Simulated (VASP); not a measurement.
Write the native input for VASP 6.6.1 that does the following.

- Task: single point
- Functional: PBEsol
- Potentials or basis: VASP PAW PBE potentials, release 64 (Co, W_sv)
- Cutoff: 520 eV
- k mesh: 12 × 12 × 12
- Occupations: gaussian, width 0.15 eV
- Spin: no spin polarisation
- Dipole correction: no
- Further INCAR settings: ALGO = Fast; EDIFF = 1e-06; NBANDS = 34

The structure of CoW3 lies in POSCAR:

```
CoW3
1.0
    3.8582449849      0.0000000000      0.0000000000
    0.0000000000      3.8582449849      0.0000000000
    0.0000000000      0.0000000000      3.8582449849
Co W
1 3
Direct
    0.0000000000      0.0000000000      0.0000000000
    0.0000000000      0.5000000000      0.5466533361
    0.5000000000      0.0000000000      0.5000000000
    0.5000000000      0.5000000000      0.0000000000
```

This cell differs from its parent crystal: atom 2 (W) moved +0.180 Å along Cartesian [0 0 1].

One way to write it, as run:

INCAR

```
SYSTEM = CoW3
PREC = Accurate
ENCUT = 520
EDIFF = 1E-6
ISMEAR = 0
SIGMA = 0.15
LREAL = .False.
LASPH = .True.
NELM = 100
ALGO = Fast
ISIF = 2
LWAVE = .False.
LCHARG = .False.
GGA = PS
NBANDS = 34
```

KPOINTS

```
regular mesh
0
Gamma
  12 12 12
  0 0 0
```

Potentials or basis: VASP PAW PBE potentials, release 64 (Co, W_sv).

The run is started by

```bash
$ cat potpaw_PBE.64/Co/POTCAR potpaw_PBE.64/W_sv/POTCAR > POTCAR
$ mpirun -np 1 vasp_std > vasp.out
```

Results of the run:

The pressure is 2.8 GPa and the largest force is 2.427 eV/Å. The band gap on the k mesh is zero (an odd number of electrons rules out a gap without spin polarisation).

Caveat: the cell differs from its parent crystal (atom 2 (W) moved +0.180 Å along Cartesian [0 0 1]); the PAW data sets were made with another functional, which shifts forces and pressure a little; spin-orbit coupling is left out, which moves the levels of the heavy elements; the run has no spin polarisation.

Wall time 6.2 min on 1 thread of Intel(R) Xeon(R) 6975P-C (Granite Rapids), with other jobs on the host, peak memory 0.6 GiB.
